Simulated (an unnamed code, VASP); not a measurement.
## Two plane-wave programs on SiC

INCAR

```
PREC     = Accurate       # precision mode
ENCUT    = 520            # plane-wave cutoff, eV
EDIFF    = 1E-6           # SCF threshold, eV
ISMEAR   = 0              # smearing method
SIGMA    = 0.05           # smearing width, eV
LREAL    = False          # projectors in reciprocal space
LASPH    = True           # aspherical terms in the spheres
NELM     = 60             # most SCF steps
ALGO     = Normal         # electronic algorithm
ISIF     = 2              # what is computed and relaxed
LWAVE    = False          # write WAVECAR
LCHARG   = False          # write CHGCAR
GGA      = PE             # functional
NBANDS   = 36             # bands
```

KPOINTS

```
regular mesh
0
Gamma
  12 12 2
```

POSCAR

```
SiC
1.0
    3.1466230537      0.0000000000      0.0000000000
   -1.5733115268      2.7250555006      0.0000000000
    0.0000000000      0.0000000000     15.4399284710
Si C
6 6
Direct
    0.0000000000      0.0000000000      0.1250424503
    0.0000000000      0.0000000000      0.6250374675
    0.3333333333      0.6666666667      0.2919122018
    0.6666666667      0.3333333333      0.7917223860
    0.3333333333      0.6666666667      0.9583927143
    0.6666666667      0.3333333333      0.4582264355
    0.0000000000      0.0000000000      0.9957901969
    0.0000000000      0.0000000000      0.5035866889
    0.3333333333      0.6666666667      0.1704670362
    0.6666666667      0.3333333333      0.6631920368
    0.3333333333      0.6666666667      0.8370720018
    0.6666666667      0.3333333333      0.3295583838
```

Input for the unnamed code:

```yaml
crystal:
  lattice:
    - [3.1466230537, 0.0, 0.0]
    - [-1.5733115268, 2.7250555006, 0.0]
    - [0.0, 0.0, 15.439928471]
  atoms:
    - { symbol: Si, position: [0.0, 0.0, 0.1250424503] }
    - { symbol: Si, position: [0.0, 0.0, 0.6250374675] }
    - { symbol: Si, position: [0.3333333333, 0.6666666667, 0.2919122018] }
    - { symbol: Si, position: [0.6666666667, 0.3333333333, 0.791722386] }
    - { symbol: Si, position: [0.3333333333, 0.6666666667, 0.9583927143] }
    - { symbol: Si, position: [0.6666666667, 0.3333333333, 0.4582264355] }
    - { symbol: C, position: [0.0, 0.0, 0.9957901969] }
    - { symbol: C, position: [0.0, 0.0, 0.5035866889] }
    - { symbol: C, position: [0.3333333333, 0.6666666667, 0.1704670362] }
    - { symbol: C, position: [0.6666666667, 0.3333333333, 0.6631920368] }
    - { symbol: C, position: [0.3333333333, 0.6666666667, 0.8370720018] }
    - { symbol: C, position: [0.6666666667, 0.3333333333, 0.3295583838] }
basis:
  ecutwfc: 520.0
kpoints:
  mp_grid: { grid: [12, 12, 2] }
hamiltonian:
  xc: pbe
  pseudopotentials: { kind: paw, paw: { folder: soft_1 } }
scf:
  occupations: { method: gaussian, width: 0.05 }
output:
  forces: true
  stress: true
  eigenvalues: true
```

Change from the starting cell: mode 32 frozen in at -0.059 Å, equal normal strain along x, y and z +0.0167.

Alike in both runs: task single point; functional PBE; k mesh 12 × 12 × 2; occupations gaussian, width 0.05 eV; no spin polarisation.

|  | VASP | unnamed code |
| --- | --- | --- |
| version | VASP 6.6.1 | unnamed code |
| potentials or method | VASP PAW PBE potentials, release 64 (Si, C) | scalar-relativistic, plane waves, PAW |
| plane-wave cutoff (eV) | 520 | 520 |
| valence electrons in the cell | 48 | 48 |

|  | VASP | unnamed code | unnamed code less VASP |
| --- | --- | --- | --- |
| gap on the k mesh at the Fermi level (eV) | 1.99 | 1.99 | +0.002 |
| least direct gap on the mesh (eV) | 3.07 | 3.08 | +0.004 |
| pressure (GPa) | -9.1 | -9.1 | +0.01 |
| traceless stress, the component that is largest in VASP (GPa) | 0.57 | 0.56 | -0.001 |
| rms of the force components (eV/Å) | 0.626 | 0.626 | 0.0000 |

Atom by atom the forces differ by 0.001 eV/Å (rms over components).

How long it took:

- unnamed code: 11 s of wall time on 4 threads of an Arm Neoverse N1, started by `dft run input.yaml --threads 4 --pin off --max-ram 8192MiB --backend cpu --events-out ev --progress --plain --runs-dir out`.

Each time is that of a single run on a shared host, so it is rough. A time includes anything else that the run computed. The unnamed code was a development build.
